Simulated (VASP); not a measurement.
# PbSe2 (R-3m) in VASP: further runs

The runs below take PbSe2 through single point, with PBE.

All numbers are computed with VASP 6.6.1; they aren't measurements. Logs are shortened: lines on timing, memory, paths and dates and some standing lists are left out, and cuts for length are marked.

## 1. The cell of the first run

Symmetry: R-3m, No. 166, trigonal system. Conventional cell: a = 4.074 Å, b = 4.074 Å, c = 16.966 Å, α = 90.00°, β = 90.00°, γ = 120.00°. Within 4.1 Å of Pb (site symmetry -3m) lie 8 Se at 2.93 to 3.92 Å and 6 Pb at 4.07 Å. Se (site symmetry 3m) has 4 Pb at 2.93 to 3.92 Å and 12 Se at 3.20 to 4.20 Å within 4.2 Å.

## 2. Single point, PBE (27.10 Å³/atom)

INCAR

```
PREC     = Accurate       # precision mode
ENCUT    = 500            # plane-wave cutoff, eV
EDIFF    = 1E-6           # SCF threshold, eV
ISMEAR   = 0              # smearing method
SIGMA    = 0.05           # smearing width, eV
LREAL    = F              # projectors in reciprocal space
LASPH    = T              # aspherical terms in the spheres
NELM     = 120            # most SCF steps
ALGO     = Normal         # electronic algorithm
ISIF     = 2              # what is computed and relaxed
LWAVE    = F              # write WAVECAR
LCHARG   = T              # write CHGCAR
GGA      = PE             # functional
LELF     = T              # ELF
LVHAR    = T            
NBANDS   = 20             # bands
GGA_COMPAT= F
```

KPOINTS

```
Automatic mesh
0
Gamma
  10 10 10
```

POSCAR

```
PbSe2
1.0
    2.0371368560      1.1761415122      5.6552142194
   -2.0371368560      1.1761415122      5.6552142194
    0.0000000000     -2.3522830244      5.6552142194
Pb Se
1 2
Direct
    0.0000000000      0.0000000000      0.0000000000
    0.2308165247      0.2308165247      0.2308165247
    0.7691834753      0.7691834753      0.7691834753
```

Potentials or basis: VASP PAW PBE potentials, release 64 (Pb_d, Se).

Launch:

```console
> cat potpaw_PBE.64/Pb_d/POTCAR potpaw_PBE.64/Se/POTCAR > POTCAR
> mpirun -np 1 vasp_std > vasp.out
```

OUTCAR:

```text
PREC = Accurate
   ENCUT = 500
   EDIFF = 1E-6
   ISMEAR = 0
   LREAL = F
   LASPH = T
   NELM = 120
   ISIF = 2
   GGA = PE

 ion  position               nearest neighbor table
   1  0.000  0.000  0.000-   3 2.93   3 2.93   2 2.93   2 2.93   3 2.93   2 2.93
   2  0.231  0.231  0.231-   1 2.93   1 2.93   1 2.93
   3  0.769  0.769  0.769-   1 2.93   1 2.93   1 2.93

  LATTYP: Found a trigonal (rhomboedric) cell.
 ALAT       =     6.1249231256
 COS(alpha) =     0.7787572115

  Lattice vectors:

 A1 = (   2.0371368560,   1.1761415122,   5.6552142194)
 A2 = (  -2.0371368560,   1.1761415122,   5.6552142194)
 A3 = (   0.0000000000,  -2.3522830244,   5.6552142194)

Analysis of symmetry for initial positions (statically):
=====================================================================
 Subroutine PRICEL returns:
 Original cell was already a primitive cell.

 Routine SETGRP: Setting up the symmetry group for a
 trigonal (rhombohedral) supercell.

 Subroutine GETGRP returns: Found 12 space group operations
 (whereof 12 operations were pure point group operations)
 out of a pool of 12 trial point group operations.

The static configuration has the point symmetry D_3d.

Analysis of symmetry for dynamics (positions and initial velocities):
=====================================================================
 Subroutine PRICEL returns:
 Original cell was already a primitive cell.

 Routine SETGRP: Setting up the symmetry group for a
 trigonal (rhombohedral) supercell.

 Subroutine GETGRP returns: Found 12 space group operations
 (whereof 12 operations were pure point group operations)
 out of a pool of 12 trial point group operations.

The dynamic configuration has the point symmetry D_3d.

 Subroutine INISYM returns: Found 12 space group operations
 (whereof 12 operations are pure point group operations),
 and found     1 'primitive' translations

----------------------------------------------------------------------------------------

                                     Primitive cell

  volume of cell :      81.2980

  direct lattice vectors                    reciprocal lattice vectors
[... 81 lines left out ...]
   ISTART =      0    job   : 0-new  1-cont  2-samecut
   ICHARG =      2    charge: 1-file 2-atom 10-const
   ISPIN  =      1    spin polarized calculation?
   LNONCOLLINEAR =      F non collinear calculations
   LSORBIT =      F    spin-orbit coupling
   LASPH  =      T    aspherical Exc in radial PAW
   ENCUT  =  500.0 eV  36.75 Ry    6.06 a.u.  11.17 11.17 11.17*2*pi/ulx,y,z
   NELM   =    120;   NELMIN=  2; NELMDL= -5     # of ELM steps
   EDIFF  = 0.1E-05   stopping-criterion for ELM
   LREAL  =      F    real-space projection
   EDIFFG = 0.1E-04   stopping-criterion for IOM
   NSW    =      0    number of steps for IOM
   IBRION =     -1    ionic relax: 0-MD 1-quasi-New 2-CG
   NFREE  =      0    steps in history (QN), initial steepest desc. (CG)
   ISIF   =      2    stress and relaxation
   ISYM   =      2    0-nonsym 1-usesym 2-fastsym
   POTIM  = 0.5000    time-step for ionic-motion
   TEBEG  =    0.0;   TEEND  =   0.0 temperature during run
   PSTRESS=    0.0 pullay stress
   NELECT =      26.0000    total number of electrons
   NUPDOWN=      -1.0000    fix difference up-down
   EMIN   =  10.00;   EMAX   =-10.00  energy-range for DOS
   EFERMI =   0.00;   METHOD = LEGACY
   ISMEAR =     0;   SIGMA  =   0.05  broadening in eV -4-tet -1-fermi 0-gaus
   EFERMI_NEDOS =   21; number of points for ismear=-14 and -15
   IALGO  =     38    algorithm
   IMIX   =      4    mixing-type and parameters
     AMIX     =   0.40;   BMIX     =  1.00
     AMIX_MAG =   1.60;   BMIX_MAG =  1.00
  volume/ion in A,a.u.               =      27.10       182.88
  Fermi-wavevector in a.u.,A,eV,Ry     =   1.119539  2.115622 17.053103  1.253368
  Thomas-Fermi vector in A             =   2.256179
   LORBIT       =      0    0 simple, 1 ext, 2 COOP (PROOUT), +10 PAW based schemes
   GGA     = PE    functional components
   LHFCALC =     F    Hartree Fock is set to
   AEXX    =    0.0000 exact exchange contribution
   IVDW    =     0    specifies the selected vdW correction
   LEPSILON=     F    determine dielectric tensor
   LRPA    =     F    only Hartree local field effects (RPA)
 non-spin polarized calculation
 Gauss-broadening in eV      SIGMA  =   0.05
  energy-cutoff  :      500.00
  volume of cell :       81.30
 maximum number of plane-waves:      2085
 NGX is ok and might be reduce to    48
   NGX = 23   NGY = 23   NGZ = 23

 number of electron      26.0000000 magnetization

 Free energy of the ion-electron system (eV)
  ---------------------------------------------------
  ext. energy  EPLUGINS =         0.00000000
  ---------------------------------------------------
  free energy    TOTEN  =       -10.70613228 eV

  energy without entropy =      -10.70270254  energy(sigma->0) =      -10.70441741

 E-fermi :   4.1610     XC(G=0):  -9.5475

 val. band max:        4.1597596576   @ k =   0.5000   0.5000   0.1000
 cond. band min:       4.1624131020   @ k =   0.5000   0.5000  -0.0000
 fundamental gap:      0.0026534444
 Fermi energy:         4.1610014474

 k-point     1 :       0.0000    0.0000    0.0000
  band No.  band energies     occupation
      1     -12.3773      2.00000
      2     -12.3773      2.00000
      3     -12.3424      2.00000
      4     -12.3140      2.00000
      5     -12.3140      2.00000
      6      -9.6099      2.00000
[... 541 lines left out ...]
     19      12.8017      0.00000
     20      13.4288      0.00000

 [... further k-points ...]

------------------------ aborting loop because EDIFF is reached ----------------------------------------

  FORCE on cell =-STRESS in cart. coord.  units (eV):
  Direction    XX          YY          ZZ          XY          YZ          ZX
  --------------------------------------------------------------------------------------
  -------------------------------------------------------------------------------------
  Total        0.4563652      0.4563652      0.4410052     -0.0000000     -0.0000000      0.0000000
  in kB        8.9937948      8.9937948      8.6910894     -0.0000000     -0.0000000      0.0000000
  external PRESSURE =       8.8928930 kB  Pullay stress =       0.0000000 kB

 VOLUME and BASIS-vectors are now :
 -----------------------------------------------------------------------------
  energy-cutoff  :      500.00
  volume of cell :       81.30
      direct lattice vectors                 reciprocal lattice vectors
     2.037136856  1.176141512  5.655214219     0.245442518  0.141706304  0.058942654
    -2.037136856  1.176141512  5.655214219    -0.245442518  0.141706304  0.058942654
     0.000000000 -2.352283024  5.655214219     0.000000000 -0.283412608  0.058942654

 POSITION                                       TOTAL-FORCE (eV/Angst)
 -----------------------------------------------------------------------------------
      0.00000      0.00000      0.00000         0.000000      0.000000      0.000000
      0.00000      0.00000      3.91595         0.000000     -0.000000     -0.011513
      0.00000      0.00000     13.04969         0.000000      0.000000      0.011513
 -----------------------------------------------------------------------------------
    total drift:                                0.000000     -0.000000      0.000000

  FREE ENERGIE OF THE ION-ELECTRON SYSTEM (eV)
  ---------------------------------------------------
  free  energy   TOTEN  =       -10.7061322773 eV

  energy  without entropy=      -10.7027025405  energy(sigma->0) =      -10.70441741
```

OSZICAR:

```text
N       E                     dE             d eps       ncg     rms          rms(c)
DAV:   1     0.214900076681E+03    0.21490E+03   -0.11563E+04  4656   0.123E+03
DAV:   2     0.863530881445E+01   -0.20626E+03   -0.19893E+03  4896   0.317E+02
DAV:   3    -0.102532582596E+02   -0.18889E+02   -0.18421E+02  6180   0.103E+02
DAV:   4    -0.108342183549E+02   -0.58096E+00   -0.57505E+00  5364   0.187E+01
DAV:   5    -0.108525382639E+02   -0.18320E-01   -0.18316E-01  6336   0.365E+00    0.348E+00
DAV:   6    -0.107058660109E+02    0.14667E+00   -0.38939E-01  6888   0.618E+00    0.217E+00
DAV:   7    -0.107042198783E+02    0.16461E-02   -0.75452E-02  5532   0.168E+00    0.884E-01
DAV:   8    -0.107058359110E+02   -0.16160E-02   -0.75739E-03  5376   0.863E-01    0.122E-01
DAV:   9    -0.107060877447E+02   -0.25183E-03   -0.95978E-04  5380   0.236E-01    0.509E-02
DAV:  10    -0.107061282571E+02   -0.40512E-04   -0.15656E-04  5304   0.756E-02    0.156E-02
DAV:  11    -0.107061313916E+02   -0.31345E-05   -0.18910E-05  5532   0.276E-02    0.880E-03
DAV:  12    -0.107061322773E+02   -0.88569E-06   -0.48800E-06  5312   0.129E-02
   1 F= -.10706132E+02 E0= -.10704417E+02  d E =-.342974E-02
```

Wall time 8.8 min (1 thread of Intel Xeon 8259CL, shared host); peak memory 0.44 GiB.

What came out:

```yaml
Free_energy: -10.7061 eV
Pressure: 0.9 GPa
Largest_force: 0.012 eV/Å
Band_gap_on_the_k_mesh: zero (bands 13 and 14 overlap by 0.78 eV)
```

Forces in eV/Å, atoms in the order of the input:
```
Pb   0.000  0.000  0.000
Se   0.000  0.000 -0.012
Se   0.000  0.000  0.012
```

Levels at points of the mesh, in eV from the Fermi level:
```
           k point  band 10  band 11  band 12  band 13  band 14  band 15  band 16  band 17
(0.00, 0.00, 0.00)    -1.10    -0.93    -0.65    -0.54    -0.54     3.24     3.81     3.81
(0.50, 0.00, 0.00)    -2.83    -2.40    -1.72    -1.71     0.78     3.25     5.32     5.47
(0.50, 0.50, 0.00)    -2.75    -1.63    -1.39     0.00     0.13     2.75     4.00     5.13
(0.50, 0.50, 0.50)    -1.46    -1.46    -0.18    -0.18     1.83     2.68     4.21     4.21
```

Caveat: semilocal functionals underestimate gaps, so a narrow gap can read as zero; spin-orbit coupling is left out, which moves the levels of the heavy elements.

## 3. Single point, PBE

This run uses another cell than the first one, of 27.65 Å³/atom.

INCAR

```
SYSTEM = PbSe2
PREC = Accurate
ENCUT = 500
EDIFF = 1E-6
ISMEAR = 0
SIGMA = 0.05
LREAL = .FALSE.
LASPH = .TRUE.
NELM = 120
ALGO = Normal
ISIF = 2
LWAVE = .FALSE.
LCHARG = .TRUE.
GGA = PE
LELF = .TRUE.
LVHAR = .TRUE.
NBANDS = 20
GGA_COMPAT = .FALSE.
```

KPOINTS

```
Automatic mesh
0
G
  10 10 10
  0 0 0
```

POSCAR

```
PbSe2
1.0
    2.0525517140      1.1850412846      5.6842763185
   -2.0525517140      1.1850412846      5.6842763185
    0.0000000000     -2.3700825692      5.6842763185
Pb Se
1 2
Direct
    0.0000000000      0.0000000000      0.0000000000
    0.2316299916      0.2316299916      0.2316299916
    0.7683700084      0.7683700084      0.7683700084
```

Potentials or basis: VASP PAW PBE potentials, release 64 (Pb_d, Se).

Launch:

```console
> cat potpaw_PBE.64/Pb_d/POTCAR potpaw_PBE.64/Se/POTCAR > POTCAR
> mpirun -np 1 vasp_std > vasp.out
```

OUTCAR:

```text
SYSTEM = PbSe2
   PREC = Accurate
   ENCUT = 500
   EDIFF = 1E-6
   ISMEAR = 0
   LREAL = .FALSE.
   LASPH = .TRUE.
   NELM = 120
   ISIF = 2
   GGA = PE

 ion  position               nearest neighbor table
   1  0.000  0.000  0.000-   3 2.94   2 2.94   3 2.94   3 2.94   2 2.94   2 2.94
   2  0.232  0.232  0.232-   1 2.94   1 2.94   1 2.94
   3  0.768  0.768  0.768-   1 2.94   1 2.94   1 2.94

  LATTYP: Found a trigonal (rhomboedric) cell.
 ALAT       =     6.1585946976
 COS(alpha) =     0.7778455771

  Lattice vectors:

 A1 = (   2.0525517140,   1.1850412846,   5.6842763185)
 A2 = (  -2.0525517140,   1.1850412846,   5.6842763185)
 A3 = (   0.0000000000,  -2.3700825692,   5.6842763185)

Analysis of symmetry for initial positions (statically):
=====================================================================
 Subroutine PRICEL returns:
 Original cell was already a primitive cell.

 Routine SETGRP: Setting up the symmetry group for a
 trigonal (rhombohedral) supercell.

 Subroutine GETGRP returns: Found 12 space group operations
 (whereof 12 operations were pure point group operations)
 out of a pool of 12 trial point group operations.

The static configuration has the point symmetry D_3d.
[... 163 lines left out ...]

 E-fermi :   3.9325     XC(G=0):  -9.4493

 val. band max:        3.9210338007   @ k =   0.5000   0.5000   0.0000
 cond. band min:       3.9328960128   @ k =   0.2000   0.1000  -0.0000
 fundamental gap:      0.0118622121
 Fermi energy:         3.9324693668

 k-point     1 :       0.0000    0.0000    0.0000
  band No.  band energies     occupation
      1     -12.5777      2.00000
      2     -12.5777      2.00000
      3     -12.5442      2.00000
      4     -12.5184      2.00000
      5     -12.5184      2.00000
      6      -9.6960      2.00000
[... 541 lines left out ...]
     19      12.5293      0.00000
     20      13.1696      0.00000

 [... further k-points ...]

------------------------ aborting loop because EDIFF is reached ----------------------------------------

  FORCE on cell =-STRESS in cart. coord.  units (eV):
  Direction    XX          YY          ZZ          XY          YZ          ZX
  --------------------------------------------------------------------------------------
  -------------------------------------------------------------------------------------
  Total        0.0287289      0.0287289     -0.0074184     -0.0000000      0.0000000      0.0000000
  in kB        0.5548497      0.5548497     -0.1432737     -0.0000000      0.0000000      0.0000000
  external PRESSURE =       0.3221419 kB  Pullay stress =       0.0000000 kB

 VOLUME and BASIS-vectors are now :
 -----------------------------------------------------------------------------
  energy-cutoff  :      500.00
  volume of cell :       82.96
      direct lattice vectors                 reciprocal lattice vectors
     2.052551714  1.185041285  5.684276319     0.243599222  0.140642076  0.058641297
    -2.052551714  1.185041285  5.684276319    -0.243599222  0.140642076  0.058641297
     0.000000000 -2.370082569  5.684276319     0.000000000 -0.281284152  0.058641297

 POSITION                                       TOTAL-FORCE (eV/Angst)
 -----------------------------------------------------------------------------------
      0.00000      0.00000      0.00000         0.000000      0.000000     -0.000000
      0.00000      0.00000      3.94995         0.000000     -0.000000     -0.010284
      0.00000      0.00000     13.10288         0.000000     -0.000000      0.010284
 -----------------------------------------------------------------------------------
    total drift:                               -0.000000     -0.000000     -0.000000

  FREE ENERGIE OF THE ION-ELECTRON SYSTEM (eV)
  ---------------------------------------------------
  free  energy   TOTEN  =       -10.7107513030 eV

  energy  without entropy=      -10.7073916701  energy(sigma->0) =      -10.70907149
```

It took 9.9 min on 1 thread of Intel Xeon 8259CL, shared host; peak memory 0.44 GiB.

Results:

| Item | Value |
| --- | --- |
| Free energy | -10.7108 eV |
| Pressure | 0.0 GPa |
| Largest force | 0.010 eV/Å |
| Band gap on the k mesh | zero (bands 13 and 14 overlap by 0.78 eV) |

Forces in eV/Å, atoms in the order of the input:
```
Pb   0.000  0.000  0.000
Se   0.000  0.000 -0.010
Se   0.000  0.000  0.010
```

Caveat: semilocal functionals underestimate gaps, so a narrow gap can read as zero; spin-orbit coupling is left out, which moves the levels of the heavy elements.
